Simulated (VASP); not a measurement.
Set up this calculation in VASP 6.6.1, as the native input.

```yaml
Task: relaxation of shape and atoms at fixed volume
Functional: PBEsol
Potentials_or_basis: VASP PAW PBE potentials, release 64 (V_sv, N)
Cutoff: 600 eV
k_mesh: 12 × 12 × 12
Occupations: gaussian, width 0.1 eV
Spin: no spin polarisation
Dipole_correction: no
Further_INCAR_settings: ALGO = Normal; EDIFF = 1e-06; IBRION = 2; EDIFFG = -0.01; NSW = 50; ISIF = 4
```

The structure of VN2 lies in POSCAR:

```
VN2
1.0
   -2.0461060781      2.0461060781      2.3421700183
    2.0461060781     -2.0461060781      2.3421700183
    2.0461060781      2.0461060781     -2.3421700183
V N
2 4
Direct
    0.2500000000      0.2500000000      0.0000000000
    0.7500000000      0.7500000000      0.0000000000
    0.1161626708      0.6161626708      0.7323253416
    0.6161626708      0.8838373292      0.5000000000
    0.8838373292      0.3838373292      0.2676746584
    0.3838373292      0.1161626708      0.5000000000
```

One way to write it, as run:

INCAR

```
ALGO = Normal
EDIFF = 1E-6
EDIFFG = -0.01
ENCUT = 600
GGA = PS
IBRION = 2
ISIF = 4
ISMEAR = 0
LASPH = T
LCHARG = F
LREAL = F
LWAVE = F
NELM = 60
NSW = 50
PREC = Accurate
SIGMA = 0.1
```

KPOINTS

```
k-points
0
Gamma
  12 12 12
```

Potentials or basis: VASP PAW PBE potentials, release 64 (V_sv, N).

Launch:

```bash
$ cat potpaw_PBE.64/V_sv/POTCAR potpaw_PBE.64/N/POTCAR > POTCAR
$ mpirun -np 1 vasp_std > vasp.out
```

It gave:

| Item | Value |
| --- | --- |
| Energy gained by relaxing | 0.5 meV/atom |
| Ionic steps | 5 |
| Pressure after relaxing | 59.5 GPa |
| Largest force after relaxing | 0.005 eV/Å |
| Band gap on the k mesh | zero (bands 23 and 24 overlap by 0.52 eV) |

Caveat: the PAW data sets were made with another functional, which shifts forces and pressure a little; the run has no spin polarisation.

Run time: 4.1 min on 1 thread of Intel(R) Xeon(R) 6975P-C (Granite Rapids), with other jobs on the host, peak memory 0.29 GiB.
